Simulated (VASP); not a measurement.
GeCl2:

```
CELL_PARAMETERS angstrom
3.79913 0.00000 0.00000
-1.89957 3.29014 0.00000
0.00000 0.00000 5.68354
ATOMIC_POSITIONS crystal
Ge 0.00000 0.00000 0.00000
Cl 0.33333 0.66667 0.25769
Cl 0.66667 0.33333 0.74231
```

Base run:

```yaml
Program: VASP 6.6.1
Functional: LDA
Potentials_or_basis: VASP PAW LDA potentials, release 64 (Ge_d, Cl)
Cutoff: 500 eV
k_mesh: 5 × 5 × 3
Occupations: fermi-dirac, width 0.02 eV
Spin: no spin polarisation
```

Its results: band gap on the k mesh 2.41 eV (least direct gap 2.59 eV); pressure 0.0 GPa; largest force 0.017 eV/Å.

The run is repeated on the same cell with these changes: k mesh from 5 × 5 × 3 to 6 × 6 × 3. What comes out?

Band gap on the k mesh 2.31 eV (least direct gap 2.59 eV); pressure 0.0 GPa; largest force 0.013 eV/Å.

A k mesh can miss the band edges.

Time and hardware: of two timed runs behind this (LDA single point; inputs of 3 atoms), the shorter needed 16 s of wall time and the longer 20 s, on one MPI rank of Intel Xeon 8259CL. The hosts were shared with other jobs, which can slow a run.
